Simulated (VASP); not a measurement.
# Cl (Fm-3m) in VASP: further runs, part 2 of 2

VASP 6.6.1. The steps go on from the part before.

**5. Relaxation of cell and atoms, LDA, target pressure 81 GPa, at which the enthalpy is minimised**

This run uses another cell than the first one, of 11.17 Å³/atom.

Input file INCAR:

```
SYSTEM = Cl
PREC = Accurate ; ENCUT = 500
EDIFF = 1E-7 ; ISMEAR = -1
SIGMA = 0.1 ; LREAL = .FALSE.
LASPH = .TRUE. ; NELM = 120
ALGO = Normal ; ISIF = 3
LWAVE = .FALSE. ; LCHARG = .FALSE.
IBRION = 2 ; NSW = 32
EDIFFG = -0.005 ; PSTRESS = 810.0
GGA_COMPAT = .FALSE. ; NELMIN = 4
```

Input file KPOINTS:

```
Automatic mesh
0
G
  17 17 17
  0 0 0
```

Input file POSCAR:

```
Cl
1.0
    0.0000000000      1.7743334983      1.7743334983
    1.7743334983      0.0000000000      1.7743334983
    1.7743334983      1.7743334983      0.0000000000
Cl
1
Direct
    0.0000000000      0.0000000000      0.0000000000
```

Potentials or basis: VASP PAW LDA potentials, release 64 (Cl).

The run is started by

```
cat potpaw_LDA.64/Cl/POTCAR > POTCAR
mpirun -np 1 vasp_std > vasp.out
```

OUTCAR:

```text
SYSTEM = Cl
   PREC = Accurate
   ENCUT = 500
   EDIFF = 1E-7
   ISMEAR = -1
   LREAL = .FALSE.
   LASPH = .TRUE.
   NELM = 120
   ISIF = 3
   IBRION = 2
   NSW = 32
   EDIFFG = -0.005
   PSTRESS = 810.0
   NELMIN = 4

 ion  position               nearest neighbor table
   1  0.000  0.000  0.000-

  LATTYP: Found a face centered cubic cell.
 ALAT       =     3.5486669966

  Lattice vectors:

 A1 = (   0.0000000000,   1.7743334983,   1.7743334983)
 A2 = (   1.7743334983,   0.0000000000,   1.7743334983)
 A3 = (   1.7743334983,   1.7743334983,   0.0000000000)

Analysis of symmetry for initial positions (statically):
=====================================================================
 Subroutine PRICEL returns:
 Original cell was already a primitive cell.

 Routine SETGRP: Setting up the symmetry group for a
[... 251 lines left out ...]

 val. band max:       11.8248616395   @ k =  -0.4118   0.1765   0.0000
 cond. band min:      11.8729937959   @ k =   0.2941   0.2353   0.0588
 fundamental gap:      0.0481321564
 Fermi energy:        11.8614679168

 k-point     1 :       0.0000    0.0000    0.0000
  band No.  band energies     occupation
      1     -10.2753      2.00000
      2      14.3605      0.00000
      3      14.3605      0.00000
      4      14.3605      0.00000
      5      25.1729      0.00000
      6      25.1729      0.00000
      7      25.1729      0.00000
[... 221 lines left out ...]
 k-point    24 :      -0.1176    0.0588    0.0000
  band No.  band energies     occupation
      1      -9.6116      2.00000
      2      11.5960      1.86861
      3      13.2096      0.00000
      4      14.2196      0.00000
      5      24.3200      0.00000
      6      25.8771      0.00000
      7      26.3355      0.00000

 [... further k-points ...]

------------------------ aborting loop because EDIFF is reached ----------------------------------------

  FORCE on cell =-STRESS in cart. coord.  units (eV):
  Direction    XX          YY          ZZ          XY          YZ          ZX
  --------------------------------------------------------------------------------------
  -------------------------------------------------------------------------------------
  Total        5.6406518      5.6406518      5.6406518      0.0000000      0.0000000     -0.0000000
  in kB      809.9780826    809.9780826    809.9780826      0.0000000      0.0000000     -0.0000000
  external PRESSURE =      -0.0219174 kB  Pullay stress =     810.0000000 kB
[... 20 lines left out ...]
  energy  without entropy=       -0.4219108086  energy(sigma->0) =       -0.43183519

  enthalpy is  TOTEN    =         5.1990448627 eV   P V=        5.6408044358

 reached required accuracy - stopping structural energy minimisation
```

OSZICAR:

```text
N       E                     dE             d eps       ncg     rms          rms(c)
DAV:   1     0.155842391585E+02    0.15584E+02   -0.35023E+03  2429   0.793E+02
[... 19 lines left out ...]
       N       E                     dE             d eps       ncg     rms          rms(c)
DAV:   1    -0.442005397328E+00   -0.18197E-01   -0.74005E-03  2324   0.747E-01    0.123E-01
DAV:   2    -0.441811418399E+00    0.19398E-03   -0.27293E-04  2597   0.151E-01    0.707E-02
DAV:   3    -0.441760084989E+00    0.51333E-04   -0.16611E-04  2359   0.102E-01    0.552E-02
DAV:   4    -0.441759891123E+00    0.19387E-06   -0.13808E-06  3472   0.124E-02    0.307E-02
DAV:   5    -0.441759572240E+00    0.31888E-06   -0.39141E-07  2408   0.499E-03    0.173E-03
DAV:   6    -0.441759573164E+00   -0.92382E-09   -0.15327E-09  1309   0.507E-04
   3 F= 0.51990449E+01 E0= 0.52089692E+01  d E =-.202865E-04
```

CONTCAR:

```text
Cl
   1.00000000000000
     0.0000000000000000    1.7735585774680218    1.7735585774680218
     1.7735585774680218    0.0000000000000000    1.7735585774680218
     1.7735585774680218    1.7735585774680218   -0.0000000000000000
  Cl
     1
Direct
     0.0000000000000000    0.0000000000000000    0.0000000000000000

  0.00000000E+00  0.00000000E+00  0.00000000E+00
```

It took 23 s on 1 thread of Intel Xeon 8481C, shared host; peak memory 0.11 GiB.

Results:

```
Free energy                                                : -0.4418 eV
Relaxed volume                                             : 11.16 Å³/atom
Relaxed cell                                               : a = 2.508 Å, b = 2.508 Å, c = 2.508 Å, α = 60.00°, β = 60.00°, γ = 60.00°
Space group after relaxing (to 0.1 Å)                      : Fm-3m (No. 225)
Energy change on relaxing (the run minimises the enthalpy) : +7.4 meV/atom
Ionic steps                                                : 3
Pressure after relaxing                                    : 81.0 GPa
Band gap on the k mesh                                     : zero (an odd number of electrons rules out a gap without spin polarisation)
```

Step by step:
```csv
step,energy change (eV),largest force (eV/Å),pressure (GPa),volume (Å³)
1,0.0000,0.0000,80.56,11.17
2,0.0253,0.0000,82.08,11.12
3,0.0074,0.0000,81.00,11.16
```

Final structure:
```
Cl
1.0
     0.00000    1.77356    1.77356
     1.77356    0.00000    1.77356
     1.77356    1.77356    0.00000
Cl
1
Direct
  0.00000 0.00000 0.00000
```

Caveat: the cell is relaxed towards a set pressure, so the run minimises the enthalpy, not the energy; an odd number of electrons without spin polarisation forces a metal; a magnetic or distorted state may lie lower.

**6. Summary**

```csv
task,cell,k mesh,gap on the mesh (eV),pressure (GPa)
single point,"a = 2.952 Å, angles 60.0°, 1 atom",15 × 15 × 15,none,-0.1
single point,"a = 2.510 Å, angles 60.0°, 1 atom",17 × 17 × 17,none,80.5
relaxation of cell and atoms,"relaxed to 81 GPa from a = 2.509 Å, angles 60.0°, 1 atom",17 × 17 × 17,none,81.0
```

Alike in all rows: level LDA; potentials or basis VASP PAW LDA potentials, release 64 (Cl); no spin polarisation; cutoff (eV) 500; smearing fermi-dirac 0.1 eV.

Caveats: an odd number of electrons without spin polarisation forces a metal; a magnetic or distorted state may lie lower; the cell stands under pressure (at least some runs); the cell is relaxed towards a set pressure, so the run minimises the enthalpy, not the energy (at least some runs).

Total energies depend on the potentials used, so only differences within one code and one set of settings carry meaning.

The gap in the log of VASP goes by the Fermi energy; the results here count the filled bands.